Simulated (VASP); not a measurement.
**MnPtCl6: single point with PBE**

MnPtCl6:

```xyz
8
Lattice="6.4853 0.0000 0.0000 -3.2427 5.6165 0.0000 0.0000 -3.7443 6.0436" Properties=species:S:1:pos:R:3 pbc="T T T"
Cl   -1.3295    2.1417    4.5932
Cl    5.2953   -2.2222    4.5932
Cl    2.5195    0.0805    4.5932
Cl    4.5722   -0.2696    1.4505
Cl   -2.0526    4.0944    1.4505
Cl    0.7231    1.7917    1.4505
Pt    0.0000    0.0000    0.0000
Mn    3.2427   -1.8721    3.0218
```

```json
{
  "Program": "VASP 6.6.1",
  "Task": "single point",
  "Functional": "PBE",
  "Potentials or basis": "VASP PAW PBE potentials, release 64 (Cl, Pt, Mn_pv)",
  "Cutoff": "500 eV",
  "k mesh": "4 × 4 × 4",
  "Occupations": "fermi-dirac, width 0.1 eV",
  "Spin": "no spin polarisation"
}
```

```json
{
 "Pressure": "-6.0 GPa",
 "Largest force": "0.811 eV/Å",
 "Band gap on the k mesh": "zero (an odd number of electrons rules out a gap without spin polarisation)"
}
```

Forces on the atoms (eV/Å):
```
Cl   0.547  0.374 -0.468
Cl  -0.598  0.287 -0.468
Cl   0.051 -0.661 -0.468
Cl  -0.547 -0.374  0.468
Cl   0.598 -0.287  0.468
Cl  -0.051  0.661  0.468
Pt   0.000  0.000  0.000
Mn   0.000  0.000  0.000
```

Stress tensor (GPa, compression positive):
```
-4.88  0.00  0.00
 0.00 -4.88  0.00
 0.00  0.00 -8.13
```

Levels at points of the mesh, in eV from the Fermi level:
| k point | band 29 | band 30 | band 31 | band 32 | band 33 | band 34 | band 35 | band 36 | band 37 | band 38 |
| --- | --- | --- | --- | --- | --- | --- | --- | --- | --- | --- |
| (0.00, 0.00, 0.00) | -1.34 | -1.34 | -0.49 | -0.49 | -0.04 | 0.18 | 0.18 | 1.88 | 1.88 | 3.26 |
| (0.50, 0.00, 0.00) | -1.13 | -0.89 | -0.16 | -0.12 | -0.05 | 0.60 | 0.68 | 0.73 | 0.88 | 4.92 |
| (0.00, 0.50, 0.00) | -1.13 | -0.99 | -0.43 | -0.19 | 0.00 | 0.16 | 0.30 | 0.68 | 1.87 | 5.36 |
| (0.00, 0.00, 0.50) | -1.00 | -1.00 | -0.11 | -0.07 | -0.07 | 0.60 | 0.60 | 0.76 | 0.76 | 5.20 |

It took 3.3 min on 1 thread of Intel(R) Xeon(R) Processor (Emerald Rapids), on a shared host, peak memory 0.41 GiB.

Caveat: the cell stands under tension; spin-orbit coupling is left out, which moves the levels of the heavy elements; an odd number of electrons without spin polarisation forces a metal; a magnetic or distorted state may lie lower; the run has no spin polarisation; semilocal functionals often make such compounds metallic where correlation or magnetic order opens a gap, which also shifts bond lengths. With open d or f shells a metallic result of PBE can be an artefact of self-interaction; +U or a hybrid may open a gap.
